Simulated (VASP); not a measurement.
# BiIr (Fm-3m) in VASP: a series of runs, part 2 of 2

VASP 6.6.1.

## Step 3: Elastic constants, PBEsol

Input file INCAR:

```
SYSTEM = BiIr
  PREC = Accurate
  ENCUT = 600
  EDIFF = 1E-8
  ISMEAR = 0
  SIGMA = 0.05
  LREAL = .False.
  LASPH = .True.
  NELM = 60
  ALGO = Normal
  ISIF = 3
  LWAVE = .False.
  LCHARG = .False.
  GGA = PS
  NBANDS = 19
  IBRION = 6
  NFREE = 2
  POTIM = 0.015
  NSW = 1
```

Input file KPOINTS:

```
Automatic mesh
0
Gamma
  10 10 10
  0 0 0
```

Input file POSCAR:

```
BiIr
1.0
    0.0000000000      2.7702558665      2.7702558665
    2.7702558665      0.0000000000      2.7702558665
    2.7702558665      2.7702558665      0.0000000000
Ir Bi
1 1
Direct
    0.5000000000      0.5000000000      0.5000000000
    0.0000000000      0.0000000000      0.0000000000
```

Potentials or basis: VASP PAW PBE potentials, release 64 (Ir, Bi_d).

Started as:

```bash
> cat potpaw_PBE.64/Ir/POTCAR potpaw_PBE.64/Bi_d/POTCAR > POTCAR
> mpirun -np 1 vasp_std > vasp.out
```

OUTCAR:

```text
SYSTEM = BiIr
   PREC = Accurate
   ENCUT = 600
   EDIFF = 1E-8
   ISMEAR = 0
   LREAL = .False.
   LASPH = .True.
   NELM = 60
   ISIF = 3
   GGA = PS
   IBRION = 6
   NFREE = 2
   POTIM = 0.015
   NSW = 1

 ion  position               nearest neighbor table
   1  0.500  0.500  0.500-   2 2.77   2 2.77   2 2.77   2 2.77   2 2.77   2 2.77
   2  0.000  0.000  0.000-   1 2.77   1 2.77   1 2.77   1 2.77   1 2.77   1 2.77

  LATTYP: Found a face centered cubic cell.
 ALAT       =     5.5405117330

  Lattice vectors:

 A1 = (   0.0000000000,   2.7702558665,   2.7702558665)
 A2 = (   2.7702558665,   0.0000000000,   2.7702558665)
 A3 = (   2.7702558665,   2.7702558665,   0.0000000000)

Analysis of symmetry for initial positions (statically):
=====================================================================
 Subroutine PRICEL returns:
 Original cell was already a primitive cell.

 Routine SETGRP: Setting up the symmetry group for a
 face centered cubic supercell.

 Subroutine GETGRP returns: Found 48 space group operations
 (whereof 48 operations were pure point group operations)
 out of a pool of 48 trial point group operations.

The static configuration has the point symmetry O_h .

[... 896 lines left out ...]
  Total        0.0756254      0.0631295      0.0631295      0.0000000      0.0000000      0.0000000
  in kB        2.8496305      2.3787746      2.3787746      0.0000000      0.0000000      0.0000000
  external PRESSURE =       2.5357266 kB  Pullay stress =       0.0000000 kB
[... 17 lines left out ...]
  FREE ENERGIE OF THE ION-ELECTRON SYSTEM (eV)
  ---------------------------------------------------
  free  energy   TOTEN  =       -13.0267933847 eV

  energy  without entropy=      -13.0248181803  energy(sigma->0) =      -13.02580578

 INTERNAL STRAIN TENSORS FROM STRAINED CELLS
 ============================================

 INTERNAL STRAIN TENSOR FOR ION    1 for displacements in x,y,z  (eV/Angst):
          X           Y           Z          XY          YZ          ZX
  --------------------------------------------------------------------------------
  x    -0.00000    -0.00000     0.00000     0.00000    -0.00000    -0.00000
  y     0.00000    -0.00000     0.00000     0.00000     0.00000     0.00000
  z     0.00000    -0.00000     0.00000    -0.00000    -0.00000     0.00000

 INTERNAL STRAIN TENSORS FROM DISPLACED ATOMS
 ============================================

 INTERNAL STRAIN TENSOR FOR ION    1 for displacements in x,y,z  (eV/Angst):
          X           Y           Z          XY          YZ          ZX
  --------------------------------------------------------------------------------
  x     0.00000     0.00000     0.00000     0.00000     0.00000     0.00000
  y     0.00000     0.00000     0.00000     0.00000     0.00000     0.00000
  z     0.00000     0.00000     0.00000     0.00000     0.00000     0.00000

 INTERNAL STRAIN TENSOR FOR ION    2 for displacements in x,y,z  (eV/Angst):
          X           Y           Z          XY          YZ          ZX
  --------------------------------------------------------------------------------
  x     0.00000     0.00000     0.00000     0.00000     0.00000     0.00000
  y     0.00000     0.00000     0.00000     0.00000     0.00000     0.00000
  z     0.00000     0.00000     0.00000     0.00000     0.00000     0.00000

 Eigenvectors and eigenvalues of the dynamical matrix
 ----------------------------------------------------

   1 f  =    2.936653 THz    18.451537 2PiTHz   97.956209 cm-1    12.145017 meV
             X         Y         Z           dx          dy          dz
      2.770256  2.770256  2.770256    -0.000000    0.722073   -0.000000
      0.000000  0.000000  0.000000     0.000000   -0.691817    0.000000
[... 21 lines left out ...]
   6 f/i=    0.001474 THz     0.009264 2PiTHz    0.049181 cm-1     0.006098 meV
             X         Y         Z           dx          dy          dz
      2.770256  2.770256  2.770256     0.255534    0.603885   -0.220537
      0.000000  0.000000  0.000000     0.266709    0.630295   -0.230182

--------------------------------------------------------------------------------------------------------

 ELASTIC MODULI CONTR FROM IONIC RELAXATION (kBar)
 Direction    XX          YY          ZZ          XY          YZ          ZX
 --------------------------------------------------------------------------------
 XX           0.0000      0.0000      0.0000      0.0000      0.0000      0.0000
 YY           0.0000      0.0000      0.0000      0.0000      0.0000      0.0000
 ZZ           0.0000      0.0000      0.0000      0.0000      0.0000      0.0000
 XY           0.0000      0.0000      0.0000      0.0000      0.0000      0.0000
 YZ           0.0000      0.0000      0.0000      0.0000      0.0000      0.0000
 ZX           0.0000      0.0000      0.0000      0.0000      0.0000      0.0000
 --------------------------------------------------------------------------------

 TOTAL ELASTIC MODULI (kBar)
 Direction    XX          YY          ZZ          XY          YZ          ZX
 --------------------------------------------------------------------------------
 XX        2348.5201    856.7193    856.7193      0.0000      0.0000     -0.0000
 YY         856.7193   2348.5201    856.7193      0.0000     -0.0000      0.0000
 ZZ         856.7193    856.7193   2348.5201     -0.0000      0.0000      0.0000
 XY           0.0000      0.0000     -0.0000    107.7840      0.0000      0.0000
 YZ           0.0000     -0.0000      0.0000      0.0000    107.7840      0.0000
 ZX          -0.0000      0.0000      0.0000      0.0000      0.0000    107.7840
 --------------------------------------------------------------------------------
```

OSZICAR:

```text
N       E                     dE             d eps       ncg     rms          rms(c)
DAV:   1     0.237708306717E+03    0.23771E+03   -0.13152E+04  1797   0.166E+03
DAV:   2     0.288354799924E+01   -0.23482E+03   -0.22730E+03  1789   0.430E+02
DAV:   3    -0.127850200356E+02   -0.15669E+02   -0.15437E+02  2023   0.117E+02
[... 211 lines left out ...]
DAV:   3    -0.130267867517E+02   -0.10981E-03   -0.19455E-03  5099   0.318E-01    0.422E-02
DAV:   4    -0.130267916286E+02   -0.48769E-05   -0.16976E-04  5231   0.103E-01    0.160E-02
DAV:   5    -0.130267929902E+02   -0.13616E-05   -0.10674E-05  5136   0.250E-02    0.803E-03
DAV:   6    -0.130267933786E+02   -0.38846E-06   -0.14068E-06  4372   0.951E-03    0.101E-03
DAV:   7    -0.130267933847E+02   -0.60800E-08   -0.71054E-08  4666   0.233E-03
  17 F= -.13026793E+02 E0= -.13025806E+02  d E =-.197520E-02
```

Run time: 11 min. Hardware: 1 thread of Intel Xeon 6975P-C (Granite Rapids), shared host; peak memory 0.55 GiB.

What came out:

* Elastic constants C11, C12, C44: 235, 86, 11 GPa
* Voigt bulk modulus: 135 GPa
* Highest phonon frequency at Γ: 98 cm⁻¹

Phonon frequencies in cm⁻¹ (negative: imaginary):
| q point | frequencies |
| --- | --- |
| (0.000, 0.000, 0.000) | 0 0 0 98 98 98 |

Elastic tensor in Voigt notation (GPa, in the Cartesian axes of the cell as first typed):
```
235  86  86   0   0   0
 86 235  86   0   0   0
 86  86 235   0   0   0
  0   0   0  11   0   0
  0   0   0   0  11   0
  0   0   0   0   0  11
```

Clamped-ion elastic tensor (GPa):
```
235  86  86   0   0   0
 86 235  86   0   0   0
 86  86 235   0   0   0
  0   0   0  11   0   0
  0   0   0   0  11   0
  0   0   0   0   0  11
```

Caveat: the PAW data sets were made with another functional, which shifts forces and pressure a little; spin-orbit coupling is left out, which moves the levels of the heavy elements.
